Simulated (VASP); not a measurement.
# KTaO3 (Pm-3m) in VASP: single point with LDA

Aim: the single point of KTaO3 with LDA.

Program: VASP 6.6.1. These are calculated values, not measurements. Logs are shortened: lines on timing, memory, paths and dates and some standing lists are left out, and cuts for length are marked.

## Step 1: The cell of the first run

The structure is cubic, space group Pm-3m (No. 221). Conventional cell: a = 4.025 Å, b = 4.025 Å, c = 4.025 Å, α = 90.00°, β = 90.00°, γ = 90.00°. Within 3.7 Å of K (site symmetry m-3m) lie 12 O at 2.85 Å and 8 Ta at 3.49 Å. Within 2.7 Å of Ta (site symmetry m-3m) lie 6 O at 2.01 Å. O (site symmetry 4/mmm) has 2 Ta at 2.01 Å within 2.7 Å.

## Step 2: Single point, LDA

INCAR reads:

```
ALGO = Normal
EDIFF = 1E-6
ENCUT = 600
GGA_COMPAT = F
ISIF = 2
ISMEAR = 0
LASPH = T
LCHARG = F
LREAL = F
LWAVE = F
NBANDS = 27
NELM = 120
PREC = Accurate
SIGMA = 0.02
```

KPOINTS reads:

```
k-points
0
Gamma
  8 8 8
```

POSCAR reads:

```
KTaO3
1.0
    4.0245551814      0.0000000000      0.0000000000
    0.0000000000      4.0245551814      0.0000000000
    0.0000000000      0.0000000000      4.0245551814
K Ta O
1 1 3
Direct
    0.5000000000      0.5000000000      0.5000000000
    0.0000000000      0.0000000000      0.0000000000
    0.5000000000      0.0000000000      0.0000000000
    0.0000000000      0.5000000000      0.0000000000
    0.0000000000      0.0000000000      0.5000000000
```

Potentials or basis: VASP PAW LDA potentials, release 64 (K_sv, Ta_pv, O).

Started as:

```sh
> cat potpaw_LDA.64/K_sv/POTCAR potpaw_LDA.64/Ta_pv/POTCAR potpaw_LDA.64/O/POTCAR > POTCAR
> mpirun -np 1 vasp_std > vasp.out
```

OUTCAR:

```text
EDIFF = 1E-6
   ENCUT = 600
   ISIF = 2
   ISMEAR = 0
   LASPH = T
   LREAL = F
   NELM = 120
   PREC = Accurate

 ion  position               nearest neighbor table
   1  0.500  0.500  0.500-   3 2.85   4 2.85   5 2.85   3 2.85   4 2.85   3 2.85   5 2.85   3 2.85
                             4 2.85   5 2.85   4 2.85   5 2.85   2 3.49   2 3.49   2 3.49   2 3.49
   2  0.000  0.000  0.000-   3 2.01   4 2.01   5 2.01   5 2.01   4 2.01   3 2.01   1 3.49   1 3.49
                             1 3.49   1 3.49   1 3.49   1 3.49   1 3.49   1 3.49
   3  0.500  0.000  0.000-   2 2.01   2 2.01   1 2.85   1 2.85   1 2.85   1 2.85
   4  0.000  0.500  0.000-   2 2.01   2 2.01   1 2.85   1 2.85   1 2.85   1 2.85
   5  0.000  0.000  0.500-   2 2.01   2 2.01   1 2.85   1 2.85   1 2.85   1 2.85

  LATTYP: Found a simple cubic cell.
 ALAT       =     4.0245551814

  Lattice vectors:

 A1 = (   4.0245551814,   0.0000000000,   0.0000000000)
 A2 = (   0.0000000000,   4.0245551814,   0.0000000000)
 A3 = (   0.0000000000,   0.0000000000,   4.0245551814)

Analysis of symmetry for initial positions (statically):
=====================================================================
 Subroutine PRICEL returns:
 Original cell was already a primitive cell.

 Routine SETGRP: Setting up the symmetry group for a
 simple cubic supercell.

 Subroutine GETGRP returns: Found 48 space group operations
 (whereof 48 operations were pure point group operations)
 out of a pool of 48 trial point group operations.

The static configuration has the point symmetry O_h .

Analysis of symmetry for dynamics (positions and initial velocities):
=====================================================================
 Subroutine PRICEL returns:
 Original cell was already a primitive cell.

 Routine SETGRP: Setting up the symmetry group for a
 simple cubic supercell.

 Subroutine GETGRP returns: Found 48 space group operations
 (whereof 48 operations were pure point group operations)
 out of a pool of 48 trial point group operations.

The dynamic configuration has the point symmetry O_h .

 Subroutine INISYM returns: Found 48 space group operations
 (whereof 48 operations are pure point group operations),
 and found     1 'primitive' translations

----------------------------------------------------------------------------------------

                                     Primitive cell

  volume of cell :      65.1859

  direct lattice vectors                    reciprocal lattice vectors
     4.024555181  0.000000000  0.000000000     0.248474665  0.000000000  0.000000000
     0.000000000  4.024555181  0.000000000     0.000000000  0.248474665  0.000000000
     0.000000000  0.000000000  4.024555181     0.000000000  0.000000000  0.248474665

  length of vectors
     4.024555181  4.024555181  4.024555181     0.248474665  0.248474665  0.248474665

  position of ions in fractional coordinates (direct lattice)
     0.500000000  0.500000000  0.500000000
     0.000000000  0.000000000  0.000000000
     0.500000000  0.000000000  0.000000000
     0.000000000  0.500000000  0.000000000
     0.000000000  0.000000000  0.500000000

  ion indices of the primitive-cell ions
   primitive index   ion index
                 1           1
                 2           2
                 3           3
                 4           4
                 5           5

----------------------------------------------------------------------------------------

 KPOINTS: k-points

Automatic generation of k-mesh.
 Grid dimensions read from file:
 generate k-points for:    8    8    8

 Generating k-lattice:

  Cartesian coordinates                     Fractional coordinates (reciprocal lattice)
     0.031059333  0.000000000  0.000000000     0.125000000  0.000000000  0.000000000
     0.000000000  0.031059333  0.000000000     0.000000000  0.125000000  0.000000000
     0.000000000  0.000000000  0.031059333     0.000000000  0.000000000  0.125000000

  Length of vectors
     0.031059333  0.031059333  0.031059333

  Shift w.r.t. Gamma in fractional coordinates (k-lattice)
     0.000000000  0.000000000  0.000000000

 Subroutine IBZKPT returns following result:
 ===========================================

 Found     35 irreducible k-points:

 Following reciprocal coordinates:
            Coordinates               Weight
  0.000000  0.000000  0.000000      1.000000
  0.125000  0.000000  0.000000      6.000000
  0.250000  0.000000  0.000000      6.000000
  0.375000  0.000000  0.000000      6.000000
  0.500000  0.000000  0.000000      3.000000
  0.125000  0.125000  0.000000     12.000000
[... 16 lines left out ...]
  0.375000  0.375000  0.125000     24.000000
  0.500000  0.375000  0.125000     24.000000
 [... further k-points ...]
   k-points           NKPTS =     35   k-points in BZ     NKDIM =     35   number of bands    NBANDS=     27
   number of dos      NEDOS =    301   number of ions     NIONS =      5
   total plane-waves  NPLWV =  32768
   dimension x,y,z NGX =    32 NGY =   32 NGZ =   32
   dimension x,y,z NGXF=    64 NGYF=   64 NGZF=   64
   ions per type =               1   1   3
   NGX,Y,Z   is equivalent  to a cutoff of  13.22, 13.22, 13.22 a.u.
   NGXF,Y,Z  is equivalent  to a cutoff of  26.44, 26.44, 26.44 a.u.
 SYSTEM =  unknown system
   PREC   = accura    normal or accurate (medium, high low for compatibility)
   ISTART =      0    job   : 0-new  1-cont  2-samecut
   ICHARG =      2    charge: 1-file 2-atom 10-const
   ISPIN  =      1    spin polarized calculation?
   LNONCOLLINEAR =      F non collinear calculations
   LSORBIT =      F    spin-orbit coupling
   LASPH  =      T    aspherical Exc in radial PAW
   ENCUT  =  600.0 eV  44.10 Ry    6.64 a.u.   8.04  8.04  8.04*2*pi/ulx,y,z
   NELM   =    120;   NELMIN=  2; NELMDL= -5     # of ELM steps
   EDIFF  = 0.1E-05   stopping-criterion for ELM
   LREAL  =      F    real-space projection
   EDIFFG = 0.1E-04   stopping-criterion for IOM
   NSW    =      0    number of steps for IOM
   IBRION =     -1    ionic relax: 0-MD 1-quasi-New 2-CG
   NFREE  =      0    steps in history (QN), initial steepest desc. (CG)
   ISIF   =      2    stress and relaxation
   ISYM   =      2    0-nonsym 1-usesym 2-fastsym
   POTIM  = 0.5000    time-step for ionic-motion
   TEBEG  =    0.0;   TEEND  =   0.0 temperature during run
   PSTRESS=    0.0 pullay stress
   NELECT =      38.0000    total number of electrons
   NUPDOWN=      -1.0000    fix difference up-down
   EMIN   =  10.00;   EMAX   =-10.00  energy-range for DOS
   EFERMI =   0.00;   METHOD = LEGACY
   ISMEAR =     0;   SIGMA  =   0.02  broadening in eV -4-tet -1-fermi 0-gaus
   EFERMI_NEDOS =   21; number of points for ismear=-14 and -15
   IALGO  =     38    algorithm
   IMIX   =      4    mixing-type and parameters
     AMIX     =   0.40;   BMIX     =  1.00
     AMIX_MAG =   1.60;   BMIX_MAG =  1.00
  volume/ion in A,a.u.               =      13.04        87.98
  Fermi-wavevector in a.u.,A,eV,Ry     =   1.367576  2.584344 25.446489  1.870264
  Thomas-Fermi vector in A             =   2.493616
   LORBIT       =      0    0 simple, 1 ext, 2 COOP (PROOUT), +10 PAW based schemes
   GGA     = CA    functional components
   LHFCALC =     F    Hartree Fock is set to
   AEXX    =    0.0000 exact exchange contribution
   IVDW    =     0    specifies the selected vdW correction
   LEPSILON=     F    determine dielectric tensor
   LRPA    =     F    only Hartree local field effects (RPA)
 non-spin polarized calculation
 Gauss-broadening in eV      SIGMA  =   0.02
  energy-cutoff  :      600.00
  volume of cell :       65.19
 maximum number of plane-waves:      2216
   NGX = 17   NGY = 17   NGZ = 17

 number of electron      38.0000006 magnetization

 Free energy of the ion-electron system (eV)
  ---------------------------------------------------
  ext. energy  EPLUGINS =         0.00000000
  ---------------------------------------------------
  free energy    TOTEN  =       -44.97513453 eV

  energy without entropy =      -44.97513453  energy(sigma->0) =      -44.97513453

 E-fermi :   1.4887     XC(G=0): -11.2911

 val. band max:        1.3330000822   @ k =   0.5000   0.5000   0.5000
 cond. band min:       3.3004013510   @ k =   0.0000   0.0000   0.0000
 fundamental gap:      1.9674012687
 Fermi energy:         1.4887079431

 k-point     1 :       0.0000    0.0000    0.0000
  band No.  band energies     occupation
      1     -32.6952      2.00000
      2     -32.6952      2.00000
      3     -32.6952      2.00000
      4     -25.5593      2.00000
      5     -15.8254      2.00000
      6     -15.0946      2.00000
[... 19 lines left out ...]
     26       9.0988      0.00000
     27       9.0988      0.00000

 k-point     2 :       0.1250    0.0000    0.0000
  band No.  band energies     occupation
      1     -32.7070      2.00000
      2     -32.6948      2.00000
      3     -32.6948      2.00000
      4     -25.5554      2.00000
      5     -15.7803      2.00000
      6     -15.0913      2.00000
[... 19 lines left out ...]
     26       9.2955      0.00000
     27       9.3248      0.00000

 k-point     3 :       0.2500    0.0000    0.0000
  band No.  band energies     occupation
      1     -32.7350      2.00000
      2     -32.6937      2.00000
      3     -32.6937      2.00000
      4     -25.5459      2.00000
      5     -15.7223      2.00000
      6     -15.0831      2.00000
[... 19 lines left out ...]
     26       9.7884      0.00000
     27      10.1340      0.00000

 k-point     4 :       0.3750    0.0000    0.0000
  band No.  band energies     occupation
      1     -32.7629      2.00000
      2     -32.6926      2.00000
      3     -32.6926      2.00000
      4     -25.5364      2.00000
      5     -15.7111      2.00000
      6     -15.0748      2.00000
[... 19 lines left out ...]
     26      10.3127      0.00000
     27      11.3692      0.00000
[... 516 lines left out ...]
      4     -25.5233      2.00000
      5     -15.3346      2.00000
      6     -14.7670      2.00000
[... 19 lines left out ...]
     26      11.2493      0.00000
     27      11.7124      0.00000

 k-point    23 :       0.3750    0.3750    0.1250
  band No.  band energies     occupation
      1     -32.7591      2.00000
      2     -32.7588      2.00000
      3     -32.7014      2.00000
      4     -25.5205      2.00000
      5     -15.2489      2.00000
      6     -14.4737      2.00000
[... 19 lines left out ...]
     26      11.6100      0.00000
     27      11.8182      0.00000

 k-point    24 :       0.5000    0.3750    0.1250
  band No.  band energies     occupation
      1     -32.7703      2.00000
      2     -32.7584      2.00000
      3     -32.7010      2.00000
      4     -25.5182      2.00000
      5     -15.2231      2.00000
      6     -14.4536      2.00000
[... 19 lines left out ...]
     26      11.7648      0.00000
     27      11.8110      0.00000

 [... further k-points ...]

------------------------ aborting loop because EDIFF is reached ----------------------------------------

  FORCE on cell =-STRESS in cart. coord.  units (eV):
  Direction    XX          YY          ZZ          XY          YZ          ZX
  --------------------------------------------------------------------------------------
  -------------------------------------------------------------------------------------
  Total       -3.9320591     -3.9320591     -3.9320591      0.0000000      0.0000000      0.0000000
  in kB      -96.6444592    -96.6444592    -96.6444592      0.0000000      0.0000000      0.0000000
  external PRESSURE =     -96.6444592 kB  Pullay stress =       0.0000000 kB

 VOLUME and BASIS-vectors are now :
 -----------------------------------------------------------------------------
  energy-cutoff  :      600.00
  volume of cell :       65.19
      direct lattice vectors                 reciprocal lattice vectors
     4.024555181  0.000000000  0.000000000     0.248474665  0.000000000  0.000000000
     0.000000000  4.024555181  0.000000000     0.000000000  0.248474665  0.000000000
     0.000000000  0.000000000  4.024555181     0.000000000  0.000000000  0.248474665

 POSITION                                       TOTAL-FORCE (eV/Angst)
 -----------------------------------------------------------------------------------
      2.01228      2.01228      2.01228         0.000000      0.000000      0.000000
      0.00000      0.00000      0.00000         0.000000      0.000000      0.000000
      2.01228      0.00000      0.00000         0.000000      0.000000      0.000000
      0.00000      2.01228      0.00000         0.000000      0.000000      0.000000
      0.00000      0.00000      2.01228         0.000000      0.000000      0.000000
 -----------------------------------------------------------------------------------
    total drift:                                0.000000      0.000000     -0.000000

  FREE ENERGIE OF THE ION-ELECTRON SYSTEM (eV)
  ---------------------------------------------------
  free  energy   TOTEN  =       -44.9751345338 eV

  energy  without entropy=      -44.9751345338  energy(sigma->0) =      -44.97513453
```

It took 56 s on 1 thread of Intel Xeon (Emerald Rapids), shared host; peak memory 0.2 GiB.

What came out:

```yaml
Free_energy: -44.9751 eV
Pressure: -9.7 GPa
Band_gap_on_the_k_mesh: 1.97 eV (least direct gap 2.60 eV)
```

Levels at points of the mesh, in eV from the valence-band top:
```
           k point  band 16  band 17  band 18  band 19  band 20  band 21  band 22  band 23
(0.00, 0.00, 0.00)    -1.04    -0.64    -0.64    -0.64     1.97     1.97     1.97     6.17
(0.50, 0.00, 0.00)    -2.13    -1.50    -0.86    -0.86     2.12     4.76     4.76     6.49
(0.50, 0.50, 0.00)    -1.70    -1.42    -1.42    -0.04     4.80     4.80     6.03     7.31
(0.50, 0.50, 0.50)    -3.87     0.00     0.00     0.00     6.16     6.16     6.16     8.65
```

Caveat: the cell stands under tension; spin-orbit coupling is left out, which moves the levels of the heavy elements. A k mesh can miss the band edges.
